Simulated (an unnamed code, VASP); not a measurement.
One calculation of Fe, two programs

Contents of INCAR:

```
ALGO = Normal ; EDIFF = 1E-6
ENCUT = 690 ; GGA = PE
GGA_COMPAT = False ; ISIF = 2
ISMEAR = -1 ; ISPIN = 2
LASPH = True ; LCHARG = False
LMAXMIX = 4 ; LORBIT = 11
LREAL = False ; LWAVE = False
MAGMOM = 3 ; NBANDS = 18
NELM = 200 ; NUPDOWN = 3.0
PREC = Accurate ; SIGMA = 0.05
```

The input KPOINTS:

```
k-points
0
Gamma
  11 11 11
```

The input POSCAR:

```
Fe
1.0
    0.0000000000      1.9417396906      1.9651051623
    1.4984397099      0.0000000000      1.9651051623
    1.4984397099      1.9417396906      0.0000000000
Fe
1
Direct
    0.0000000000      0.0000000000      0.0000000000
```

File input.yaml:

```yaml
crystal:
  lattice:
    - [0.0, 1.9417396906, 1.9651051623]
    - [1.4984397099, 0.0, 1.9651051623]
    - [1.4984397099, 1.9417396906, 0.0]
  atoms:
    - { symbol: Fe, position: [0.0, 0.0, 0.0], spin: 3.0 }
hamiltonian:
  xc: pbe
  pseudopotentials: { kind: paw }
magnetization:
  spin_polarized: true
  initial_magnetization: 3.0
  spin_locking: { lock_magnetization: hard }
kpoints:
  mp_grid: { grid: [11, 11, 11] }
scf:
  occupations: { method: fermi_dirac, width: 0.05 }
  lower_state_search: "off"
output:
  forces: true
  stress: true
  eigenvalues: true
```

Alike in both runs: task single point; functional PBE; k mesh 11 × 11 × 11; occupations fermi-dirac, width 0.05 eV; collinear spin; fixed moment 3 μB.

```csv
,VASP,unnamed code
version,VASP 6.6.1,unnamed code
potentials or method,"VASP PAW PBE potentials, release 64 (Fe_sv)",unnamed-code PAW
plane-wave cutoff (eV),690,420
valence electrons in the cell,16,16
```

The unnamed code gave:

```
pressure (GPa)                                                : 22.0
traceless stress, the component that is largest in VASP (GPa) : 1.73
net moment per atom (μB)                                      : 3.00
size of the moment on the site where the two differ most (μB) : 2.95
```

Problem. Estimate VASP's values.

Solution. Pressure (GPa): 20.4; traceless stress, the component that is largest in VASP (GPa): 1.75; net moment per atom (μB): 3.00; size of the moment on the site where the two differ most (μB): 2.86.

Site moments also hang on the region over which each program counts them.

How long it took:

|  | VASP | unnamed code |
| --- | --- | --- |
| wall time | not given | 1.8 s |
| run on | 1 core | 2 threads |
| processor | Intel Xeon Platinum 8259CL (Skylake/Cascade Lake) | AMD EPYC 9R45 (Zen 5) |
| launch command | `mpirun -np 1 vasp_std > vasp.out` | `dft run input.yaml --threads 2 --pin off --max-ram 5632MiB --backend cpu --events-out ev --progress --plain --runs-dir out` |

Each run was timed once on a shared host, so it is rough. A time includes anything else that the run computed. The unnamed code was a development build.
